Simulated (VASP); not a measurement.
# HfO2: elastic constants with PBE

HfO2:

```
Hf O
1.0
     0.00000    2.54881    2.54881
     2.54881    0.00000    2.54881
     2.54881    2.54881    0.00000
Hf O
1 2
Direct
  0.00000 0.00000 0.00000
  0.25000 0.25000 0.25000
  0.75000 0.75000 0.75000
```

```
Program                   : VASP 6.6.1
Task                      : elastic constants
Functional                : PBE
Potentials or basis       : VASP PAW PBE potentials, release 64 (Hf_pv, O)
Cutoff                    : 600 eV
k mesh                    : 8 × 8 × 8
Occupations               : gaussian, width 0.01 eV
Spin                      : no spin polarisation
Dipole correction         : no
Ions in elastic constants : relaxed
Further INCAR settings    : ALGO = Normal; EDIFF = 1e-08; NBANDS = 18; IBRION = 6; POTIM = 0.015; NSW = 1; ISIF = 3
```

* Elastic constants C11, C12, C44: 541, 82, 64 GPa
* Voigt bulk modulus: 235 GPa
* Highest phonon frequency at Γ, LO-TO splitting left out: 559 cm⁻¹

Phonon frequencies in cm⁻¹ (negative: imaginary):
| q point | frequencies |
| --- | --- |
| (0.000, 0.000, 0.000) | 0 0 0 208 208 208 559 559 559 |

Elastic tensor in Voigt notation (GPa, in the Cartesian axes of the cell as first typed):
```
541  82  82   0   0   0
 82 541  82   0   0   0
 82  82 541   0   0   0
  0   0   0  64   0   0
  0   0   0   0  64   0
  0   0   0   0   0  64
```

Clamped-ion elastic tensor (GPa):
```
541  82  82   0   0   0
 82 541  82   0   0   0
 82  82 541   0   0   0
  0   0   0  83   0   0
  0   0   0   0  83   0
  0   0   0   0   0  83
```

It took 7 min on 1 thread of Intel(R) Xeon(R) 6975P-C (Granite Rapids), with other jobs on the host, peak memory 0.37 GiB.

On the elastic constants: the cell is under a tension of 3.9 GPa (a pressure of −3.9 GPa), the mean of the first three numbers on OUTCAR's first "in kB" line. By convention, VASP's IBRION = 6 tables give the curvature of the energy in logarithmic strain, while the moduli and stability follow from the slopes of stress against strain. In a stressed cell the two differ by the pressure in the nine constants of the upper-left block (C11, C12, …, C33). So 3.9 GPa was taken from those nine, and the others, such as C44, are unchanged. That makes C11 541 GPa in place of 544, and the Voigt bulk modulus 235 GPa in place of 239.

Caveat: the cell is under stress, which shifts elastic constants.
